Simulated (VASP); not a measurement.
A run of VASP 6.6.1 is set up as follows.

INCAR

```
SYSTEM = BAs
PREC     = Accurate       ! precision mode
ENCUT    = 520            ! plane-wave cutoff, eV
EDIFF    = 1E-6           ! SCF threshold, eV
ISMEAR   = 0              ! smearing method
SIGMA    = 0.01           ! smearing width, eV
LREAL    = .FALSE.        ! projectors in reciprocal space
LASPH    = .TRUE.         ! aspherical terms in the spheres
NELM     = 80             ! most SCF steps
ALGO     = Normal         ! electronic algorithm
ISIF     = 2              ! what is computed and relaxed
LWAVE    = .FALSE.        ! write WAVECAR
LCHARG   = .TRUE.         ! write CHGCAR
GGA      = PE             ! functional
LELF     = .TRUE.         ! ELF
LVHAR    = .TRUE.       
NBANDS   = 11             ! bands
```

KPOINTS

```
Automatic mesh
0
G
  6 6 6
  0 0 0
```

The input POSCAR:

```
BAs
1.0
   -0.0380339445      2.4016710116      2.4016710116
    2.4016710116     -0.0380339445      2.4016710116
    2.4016710116      2.4016710116     -0.0380339445
B As
1 1
Direct
   -0.0005846621     -0.0005846621     -0.0005846621
    0.2505846621      0.2505846621      0.2505846621
```

Potentials or basis: VASP PAW PBE potentials, release 64 (B, As).

The run is started by

```sh
$ cat potpaw_PBE.64/B/POTCAR potpaw_PBE.64/As/POTCAR > POTCAR
$ mpirun -np 1 vasp_std > vasp.out
```

Q: What does it give for the band gap on the k mesh?

A: 1.21 eV, indirect (least direct gap 3.01 eV).

Q: Predict the largest force.

A: 0.024 eV/Å.

Q: Predict the pressure.

A: -1.9 GPa.

Forces on the atoms (eV/Å):
```
B   -0.014 -0.014 -0.014
As   0.014  0.014  0.014
```

Caveat: the cell differs from its parent crystal (epitaxial 111 strain +2.0%). A k mesh can miss the band edges.

Run time: the PBE single point behind this (2 atoms in its input) took 17 s (wall time) on one MPI rank of Intel Xeon 8259CL. The host was shared with other jobs, which can slow a run.
